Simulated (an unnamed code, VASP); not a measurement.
## NaF: VASP beside the unnamed code

Contents of INCAR:

```
ALGO = Normal
EDIFF = 1E-6
ENCUT = 520
GGA = PS
ISIF = 2
ISMEAR = 0
LASPH = T
LCHARG = F
LREAL = F
LWAVE = F
NBANDS = 14
NELM = 100
PREC = Accurate
SIGMA = 0.02
```

File KPOINTS:

```
k-points
0
Gamma
  8 8 8
```

Contents of POSCAR:

```
NaF
1.0
    0.0000000000      2.2549485140      2.2549485140
    2.2549485140      0.0000000000      2.2549485140
    2.2549485140      2.2549485140      0.0000000000
Na F
1 1
Direct
    0.0000000000      0.0000000000      0.0000000000
    0.5000000000      0.5000000000      0.5000000000
```

Input for the unnamed code:

```yaml
crystal:
  lattice:
    - [0.0, 2.254948514, 2.254948514]
    - [2.254948514, 0.0, 2.254948514]
    - [2.254948514, 2.254948514, 0.0]
  atoms:
    - { symbol: Na, position: [0.0, 0.0, 0.0] }
    - { symbol: F, position: [0.5, 0.5, 0.5] }
basis:
  ecutwfc: 420
kpoints:
  mp_grid: { grid: [8, 8, 8] }
hamiltonian:
  xc: pbesol
scf:
  occupations: { method: gaussian, width: 0.02 }
output:
  forces: true
  stress: true
  eigenvalues: true
```

Alike in both runs: task single point; functional PBEsol; k mesh 8 × 8 × 8; occupations gaussian, width 0.02 eV; no spin polarisation.

```csv
,VASP,unnamed code
version,VASP 6.6.1,unnamed code
potentials or method,"VASP PAW PBE potentials, release 64 (Na_pv, F)","scalar-relativistic, plane waves, PAW"
plane-wave cutoff (eV),520,420
valence electrons in the cell,14,16
```

|  | VASP | unnamed code | unnamed code less VASP |
| --- | --- | --- | --- |
| gap on the k mesh at the Fermi level (eV) | 6.61 | 6.63 | +0.023 |
| least direct gap on the mesh (eV) | 6.61 | 6.63 | +0.023 |
| pressure (GPa) | 4.6 | 4.6 | -0.04 |

VASP's potentials were made for PBE, not for PBEsol. With one functional, cell and mesh, what is left measures potentials, basis and numerics. VASP's potentials hold 14 valence electrons a cell and the unnamed code's 16, so a difference there can come from the potentials and not from the codes.

Cost of the runs:

- unnamed code: 1.7 s of wall time on 1 thread (processor not recorded), started by `dft run input.yaml --threads 1 --pin off --max-ram 1331MiB --backend cpu --events-out ev --progress --plain --runs-dir out`.

Each time is that of a single run on a shared host, so it is rough. A time includes anything else that the run computed. The unnamed code was a development build.
